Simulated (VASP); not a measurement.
Input of a VASP 6.6.1 run:

The input INCAR:

```
  ALGO = Normal
  EDIFF = 1E-8
  ENCUT = 520
  GGA = PE
  IBRION = 8
  ISIF = 2
  ISMEAR = 0
  KPAR = 4
  LASPH = True
  LCHARG = False
  LREAL = False
  LWAVE = False
  NELM = 80
  NSW = 1
  PREC = Accurate
  SIGMA = 0.01
```

Contents of KPOINTS:

```
k-points
0
Gamma
  8 8 8
```

The input POSCAR:

```
FeSi
1.0
    4.4476157828      0.0000000000      0.0000000000
    0.0000000000      4.4476157828      0.0000000000
    0.0000000000      0.0000000000      4.4476157828
Fe Si
4 4
Direct
    0.1361163172      0.1361163172      0.1361163172
    0.3638836828      0.8638836828      0.6361163172
    0.6361163172      0.3638836828      0.8638836828
    0.8638836828      0.6361163172      0.3638836828
    0.8408470709      0.8408470709      0.8408470709
    0.6591529291      0.1591529291      0.3408470709
    0.3408470709      0.6591529291      0.1591529291
    0.1591529291      0.3408470709      0.6591529291
```

Potentials or basis: VASP PAW PBE potentials, release 64 (Fe, Si).

Run with:

```console
$ cat potpaw_PBE.64/Fe/POTCAR potpaw_PBE.64/Si/POTCAR > POTCAR
$ mpirun -np 4 vasp_std > vasp.out
```

(1) Estimate the highest phonon frequency at Γ.

Answers

(1) 467 cm⁻¹.

Caveat: the run has no spin polarisation.

Time and hardware: the PBE phonon run behind this took 15 min (wall time) on 4 MPI ranks of AMD EPYC 9755. The host was shared with other jobs.
